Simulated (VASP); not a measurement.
# WS2 in VASP: relaxation of the atoms with PBE+D3(BJ)

Aim: the relaxation of the atoms of WS2 with PBE+D3(BJ).

Program: VASP 6.6.1. These are calculated values, not measurements. Logs are shortened: lines on timing, memory, paths and dates and some standing lists are left out, and cuts for length are marked.

### 1 The cell of the first run

The cell holds a slab with vacuum, 3 atoms: a = 3.160 Å, b = 3.160 Å, c = 18.464 Å, α = 90.00°, β = 90.00°, γ = 120.00°.

### 2 Relaxation of the atoms, PBE+D3(BJ)

The input, INCAR:

```
PREC = Accurate ; ENCUT = 450
EDIFF = 1E-7 ; ISMEAR = 0
SIGMA = 0.05 ; LREAL = False
LASPH = True ; NELM = 120
ALGO = Normal ; ISIF = 2
LWAVE = False ; LCHARG = False
GGA = PE ; IVDW = 12
IBRION = 2 ; NSW = 50
EDIFFG = -0.01 ; GGA_COMPAT = False
NELMIN = 4
```

The input, KPOINTS:

```
Automatic mesh
0
Gamma
  12 12 2
```

The input, POSCAR:

```
WS2
1.0
    3.1597167055      0.0000000000      0.0000000000
   -1.5798583527      2.7363949357      0.0000000000
    0.0000000000      0.0000000000     18.4640000000
W S
1 2
Direct
    0.3333333333      0.6666666667      0.0000000000
    0.6666666667      0.3333333333      0.9069626068
    0.6666666667      0.3333333333      0.0930373932
```

Potentials or basis: VASP PAW PBE potentials, release 64 (W_sv, S).

On the command line:

```bash
$ cat potpaw_PBE.64/W_sv/POTCAR potpaw_PBE.64/S/POTCAR > POTCAR
$ mpirun -np 1 vasp_std > vasp.out
```

OUTCAR:

```text
PREC = Accurate
   ENCUT = 450
   EDIFF = 1E-7
   ISMEAR = 0
   LREAL = False
   LASPH = True
   NELM = 120
   ISIF = 2
   GGA = PE
   IVDW = 12
   IBRION = 2
   NSW = 50
   EDIFFG = -0.01
   NELMIN = 4
 IVDW          = 12

 ion  position               nearest neighbor table
   1  0.333  0.667  0.000-   2 2.51   3 2.51   2 2.51   3 2.51   2 2.51   3 2.51
   2  0.667  0.333  0.907-   1 2.51   1 2.51   1 2.51
   3  0.667  0.333  0.093-   1 2.51   1 2.51   1 2.51

  LATTYP: Found a hexagonal cell.
 ALAT       =     3.1597167055
 C/A-ratio  =     5.8435618509

  Lattice vectors:

 A1 = (   3.1597167055,   0.0000000000,   0.0000000000)
 A2 = (  -1.5798583527,   2.7363949357,   0.0000000000)
 A3 = (   0.0000000000,   0.0000000000,  18.4640000000)

Analysis of symmetry for initial positions (statically):
=====================================================================
 Subroutine PRICEL returns:
 Original cell was already a primitive cell.

 Routine SETGRP: Setting up the symmetry group for a
 hexagonal supercell.

 Subroutine GETGRP returns: Found 12 space group operations
 (whereof 12 operations were pure point group operations)
 out of a pool of 24 trial point group operations.

The static configuration has the point symmetry D_3h.

Analysis of symmetry for dynamics (positions and initial velocities):
=====================================================================
 Subroutine PRICEL returns:
 Original cell was already a primitive cell.

 Routine SETGRP: Setting up the symmetry group for a
 hexagonal supercell.

 Subroutine GETGRP returns: Found 12 space group operations
 (whereof 12 operations were pure point group operations)
 out of a pool of 24 trial point group operations.

The dynamic configuration has the point symmetry D_3h.

 Subroutine INISYM returns: Found 12 space group operations
 (whereof 12 operations are pure point group operations),
 and found     1 'primitive' translations

----------------------------------------------------------------------------------------

                                     Primitive cell

  volume of cell :     159.6440

  direct lattice vectors                    reciprocal lattice vectors
     3.159716706  0.000000000  0.000000000     0.316484069  0.182722162  0.000000000
    -1.579858353  2.736394936  0.000000000     0.000000000  0.365444325  0.000000000
     0.000000000  0.000000000 18.464000000     0.000000000  0.000000000  0.054159445

  length of vectors
     3.159716706  3.159716705 18.464000000     0.365444325  0.365444325  0.054159445

  position of ions in fractional coordinates (direct lattice)
     0.333333333  0.666666667  0.000000000
     0.666666667  0.333333333  0.906962607
     0.666666667  0.333333333  0.093037393

  ion indices of the primitive-cell ions
   primitive index   ion index
                 1           1
                 2           2
                 3           3

----------------------------------------------------------------------------------------

 KPOINTS: Automatic mesh

Automatic generation of k-mesh.
 Grid dimensions read from file:
 generate k-points for:   12   12    2

 Generating k-lattice:

  Cartesian coordinates                     Fractional coordinates (reciprocal lattice)
     0.026373672  0.015226847  0.000000000     0.083333333  0.000000000  0.000000000
     0.000000000  0.030453694  0.000000000     0.000000000  0.083333333  0.000000000
     0.000000000  0.000000000  0.027079723     0.000000000  0.000000000  0.500000000

  Length of vectors
     0.030453694  0.030453694  0.027079723

  Shift w.r.t. Gamma in fractional coordinates (k-lattice)
     0.000000000  0.000000000  0.000000000

 Subroutine IBZKPT returns following result:
 ===========================================

 Found     38 irreducible k-points:

 Following reciprocal coordinates:
            Coordinates               Weight
  0.000000  0.000000  0.000000      1.000000
  0.083333 -0.000000  0.000000      6.000000
  0.166667 -0.000000  0.000000      6.000000
  0.250000  0.000000  0.000000      6.000000
  0.333333 -0.000000  0.000000      6.000000
  0.416667 -0.000000  0.000000      6.000000
[... 16 lines left out ...]
  0.250000  0.000000  0.500000      6.000000
  0.333333 -0.000000  0.500000      6.000000
 [... further k-points ...]
   k-points           NKPTS =     38   k-points in BZ     NKDIM =     38   number of bands    NBANDS=     17
   number of dos      NEDOS =    301   number of ions     NIONS =      3
   total plane-waves  NPLWV =  73728
   dimension x,y,z NGX =    24 NGY =   24 NGZ =  128
   dimension x,y,z NGXF=    48 NGYF=   48 NGZF=  256
   ions per type =               1   2
   NGX,Y,Z   is equivalent  to a cutoff of  12.63, 12.63, 11.52 a.u.
   NGXF,Y,Z  is equivalent  to a cutoff of  25.25, 25.25, 23.05 a.u.
 SYSTEM =  unknown system
   PREC   = accura    normal or accurate (medium, high low for compatibility)
   ISTART =      0    job   : 0-new  1-cont  2-samecut
   ICHARG =      2    charge: 1-file 2-atom 10-const
   ISPIN  =      1    spin polarized calculation?
   LNONCOLLINEAR =      F non collinear calculations
   LSORBIT =      F    spin-orbit coupling
   LASPH  =      T    aspherical Exc in radial PAW
   ENCUT  =  450.0 eV  33.07 Ry    5.75 a.u.   5.47  5.47 31.94*2*pi/ulx,y,z
   NELM   =    120;   NELMIN=  4; NELMDL= -5     # of ELM steps
   EDIFF  = 0.1E-06   stopping-criterion for ELM
   LREAL  =      F    real-space projection
   EDIFFG = -.1E-01   stopping-criterion for IOM
   NSW    =     50    number of steps for IOM
   IBRION =      2    ionic relax: 0-MD 1-quasi-New 2-CG
   NFREE  =      1    steps in history (QN), initial steepest desc. (CG)
   ISIF   =      2    stress and relaxation
   ISYM   =      2    0-nonsym 1-usesym 2-fastsym
   POTIM  = 0.5000    time-step for ionic-motion
   TEBEG  =    0.0;   TEEND  =   0.0 temperature during run
   PSTRESS=    0.0 pullay stress
   NELECT =      26.0000    total number of electrons
   NUPDOWN=      -1.0000    fix difference up-down
   EMIN   =  10.00;   EMAX   =-10.00  energy-range for DOS
   EFERMI =   0.00;   METHOD = LEGACY
   ISMEAR =     0;   SIGMA  =   0.05  broadening in eV -4-tet -1-fermi 0-gaus
   EFERMI_NEDOS =   21; number of points for ismear=-14 and -15
   IALGO  =     38    algorithm
   IMIX   =      4    mixing-type and parameters
     AMIX     =   0.40;   BMIX     =  1.00
     AMIX_MAG =   1.60;   BMIX_MAG =  1.00
  volume/ion in A,a.u.               =      53.21       359.11
  Fermi-wavevector in a.u.,A,eV,Ry     =   0.894022  1.689457 10.874810  0.799276
  Thomas-Fermi vector in A             =   2.016174
   LORBIT       =      0    0 simple, 1 ext, 2 COOP (PROOUT), +10 PAW based schemes
   GGA     = PE    functional components
   LHFCALC =     F    Hartree Fock is set to
   AEXX    =    0.0000 exact exchange contribution
   IVDW    =    12    specifies the selected vdW correction
   LEPSILON=     F    determine dielectric tensor
   LRPA    =     F    only Hartree local field effects (RPA)
 conjugate gradient relaxation of ions
 non-spin polarized calculation
 Gauss-broadening in eV      SIGMA  =   0.05
  energy-cutoff  :      450.00
  volume of cell :      159.64
 maximum number of plane-waves:      3529
 NGX is ok and might be reduce to    24
   NGX = 11   NGY = 11   NGZ = 63

--------------------------------------- Ionic step        1  -------------------------------------------

 number of electron      25.9999998 magnetization

 Free energy of the ion-electron system (eV)
  ---------------------------------------------------
  ext. energy  EPLUGINS =         0.00000000
  ---------------------------------------------------
  free energy    TOTEN  =       -23.34140077 eV

  energy without entropy =      -23.34140077  energy(sigma->0) =      -23.34140077

------------------------ aborting loop because EDIFF is reached ----------------------------------------

 Edisp (eV)   -0.90294

 E8    (eV) :    -0.4055

  FORCE on cell =-STRESS in cart. coord.  units (eV):
  Direction    XX          YY          ZZ          XY          YZ          ZX
  --------------------------------------------------------------------------------------
  -------------------------------------------------------------------------------------
  Total      -2.53259    -2.53259    -8.06051    -0.00000    -0.00000    -0.00000
  in kB     -25.41695   -25.41695   -80.89478    -0.00000    -0.00000    -0.00000
  external pressure =      -43.91 kB  Pullay stress =        0.00 kB
[... 63 lines left out ...]
  energy  without entropy=      -24.5807905956  energy(sigma->0) =      -24.58079060

--------------------------------------- Ionic step        3  -------------------------------------------

 number of electron      25.9999999 magnetization

 Free energy of the ion-electron system (eV)
  ---------------------------------------------------
  ext. energy  EPLUGINS =         0.00000000
  ---------------------------------------------------
  free energy    TOTEN  =       -23.66580642 eV

  energy without entropy =      -23.66580642  energy(sigma->0) =      -23.66580642

 E-fermi :  -1.1258     XC(G=0):  -4.1979

 val. band max:       -1.4856762222   @ k =   0.3333   0.3333   0.5000
 cond. band min:       0.4364931981   @ k =   0.3333   0.3333   0.5000
 fundamental gap:      1.9221694203
 Fermi energy:        -1.1257884113

 k-point     1 :       0.0000    0.0000    0.0000
  band No.  band energies     occupation
      1     -75.4938      2.00000
      2     -39.7445      2.00000
      3     -39.5711      2.00000
      4     -39.5711      2.00000
      5     -16.3082      2.00000
      6     -14.6840      2.00000
[... 9 lines left out ...]
     16       1.5812      0.00000
     17       1.5812      0.00000
[... 443 lines left out ...]
      1     -75.4799      2.00000
      2     -39.8398      2.00000
      3     -39.6950      2.00000
      4     -39.6343      2.00000
      5     -14.7928      2.00000
      6     -14.1257      2.00000
[... 9 lines left out ...]
     16       2.1916      0.00000
     17       3.0214      0.00000

 [... further k-points ...]

------------------------ aborting loop because EDIFF is reached ----------------------------------------

 Edisp (eV)   -0.93138

 E8    (eV) :    -0.4184

  FORCE on cell =-STRESS in cart. coord.  units (eV):
  Direction    XX          YY          ZZ          XY          YZ          ZX
  --------------------------------------------------------------------------------------
  -------------------------------------------------------------------------------------
  Total      -0.02289    -0.02289    -0.02699    -0.00000     0.00000    -0.00000
  in kB      -0.22975    -0.22975    -0.27087    -0.00000     0.00000    -0.00000
  external pressure =       -0.24 kB  Pullay stress =        0.00 kB
[... 18 lines left out ...]
  FREE ENERGIE OF THE ION-ELECTRON SYSTEM (eV)
  ---------------------------------------------------
  free  energy   TOTEN  =       -24.5971836179 eV

  energy  without entropy=      -24.5971836179  energy(sigma->0) =      -24.59718362

 reached required accuracy - stopping structural energy minimisation
```

It took 7.5 min on 1 thread of Intel Xeon 8259CL, shared host; peak memory 0.32 GiB.

Results:

| Item | Value |
| --- | --- |
| Free energy | -24.5972 eV |
| Energy gained by relaxing | 117.6 meV/atom |
| Ionic steps | 3 |
| Largest force after relaxing | 0.004 eV/Å |
| Band gap on the k mesh | 1.92 eV, direct |
| Dispersion energy per atom | -0.310 eV |

Forces in eV/Å, atoms in the order of the input:
```
W    0.000  0.000  0.000
S    0.000  0.000 -0.004
S    0.000  0.000  0.004
```

Step by step:
```tsv
step	energy change (eV)	largest force (eV/Å)	pressure (GPa)
1	0.0000	2.3349	-4.39
2	-0.3364	0.5559	-1.04
3	-0.3528	0.0037	-0.02
```

Final structure:
```xyz
3
Lattice="3.1597 0.0000 0.0000 -1.5799 2.7364 0.0000 0.0000 0.0000 18.4640" Properties=species:S:1:pos:R:3 pbc="T T T"
W     0.0000    1.8243    0.0000
S     1.5799    0.9121   16.8880
S     1.5799    0.9121    1.5760
```

Caveat: spin-orbit coupling is left out, which moves the levels of the heavy elements.
